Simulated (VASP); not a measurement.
Set up this calculation in VASP 6.6.1, as the native input.

| Quantity | Value |
| --- | --- |
| Task | single point |
| Functional | HSE06 |
| Potentials or basis | VASP PAW PBE potentials, release 64 (Al, N) |
| Cutoff | 520 eV |
| k mesh | 4 × 4 × 2 |
| Occupations | fermi-dirac, width 0.05 eV |
| Spin | no spin polarisation |
| Dipole correction | no |
| Grid for exact exchange (PRECFOCK) | Normal |
| Further INCAR settings | ALGO = Normal; EDIFF = 1e-06; NBANDS = 16 |
| Share of exact exchange | 0.25 |
| Screening parameter | 0.2079 1/Å |

Crystal: AlN.

```
Al N
1.0
     3.18275    0.00000    0.00000
    -1.59137    2.75634    0.00000
     0.00000    0.00000    4.91104
Al N
2 2
Cartesian
  1.5914 0.9188 2.4241
  0.0000 1.8376 4.8796
  0.0000 1.8376 1.8780
  1.5914 0.9188 4.3335
```

The input as run:

POSCAR

```
AlN
1.0
    3.1827460000      0.0000000000      0.0000000000
   -1.5913730000      2.7563390000      0.0000000000
    0.0000000000      0.0000000000      4.9110430000
Al N
2 2
Direct
    0.6666670000      0.3333330000      0.4935930000
    0.3333330000      0.6666670000      0.9935930000
    0.3333330000      0.6666670000      0.3824070000
    0.6666670000      0.3333330000      0.8824070000
```

INCAR.step1

```
SYSTEM = AlN
PREC     = Accurate       ! precision mode
ENCUT    = 520            ! plane-wave cutoff, eV
EDIFF    = 1E-5           ! SCF threshold, eV
ISMEAR   = -1             ! smearing method
SIGMA    = 0.05           ! smearing width, eV
LREAL    = .FALSE.        ! projectors in reciprocal space
LASPH    = .TRUE.         ! aspherical terms in the spheres
NELM     = 120            ! most SCF steps
ALGO     = Normal         ! electronic algorithm
ISIF     = 2              ! what is computed and relaxed
LWAVE    = .TRUE.         ! write WAVECAR
GGA      = PE             ! functional
NBANDS   = 16             ! bands
GGA_COMPAT= .FALSE.
```

INCAR.step2

```
SYSTEM = AlN
PREC     = Accurate       ! precision mode
ENCUT    = 520            ! plane-wave cutoff, eV
EDIFF    = 1E-6           ! SCF threshold, eV
ISMEAR   = -1             ! smearing method
SIGMA    = 0.05           ! smearing width, eV
LREAL    = .FALSE.        ! projectors in reciprocal space
LASPH    = .TRUE.         ! aspherical terms in the spheres
NELM     = 120            ! most SCF steps
ALGO     = Normal         ! electronic algorithm
ISIF     = 2              ! what is computed and relaxed
LWAVE    = .FALSE.        ! write WAVECAR
LCHARG   = .TRUE.         ! write CHGCAR
GGA      = PE             ! functional
LHFCALC  = .TRUE.         ! exact exchange
HFSCREEN = 0.2079         ! screening, 1/A
PRECFOCK = Normal       
LELF     = .TRUE.         ! ELF
LVHAR    = .TRUE.       
ISTART   = 1            
NBANDS   = 16             ! bands
GGA_COMPAT= .FALSE.
```

KPOINTS

```
Automatic mesh
0
G
  4 4 2
  0 0 0
```

Potentials or basis: VASP PAW PBE potentials, release 64 (Al, N).

Run with:

```sh
$ cat potpaw_PBE.64/Al/POTCAR potpaw_PBE.64/N/POTCAR > POTCAR
$ cp INCAR.step1 INCAR
$ mpirun -np 1 vasp_std > vasp.out
$ cp INCAR.step2 INCAR
$ mpirun -np 1 vasp_std > vasp.out
```

Results of the run:

| Item | Value |
| --- | --- |
| Pressure | -8.3 GPa |
| Largest force | 0.020 eV/Å |
| Band gap on the k mesh | 5.07 eV |

Caveat: the k points lie up to 0.64 Å⁻¹ apart; the PAW data sets were made with another functional, which shifts forces and pressure a little.

Wall time 2.3 min on 1 thread of Intel Xeon 8481C (shared host), peak memory 0.25 GiB.
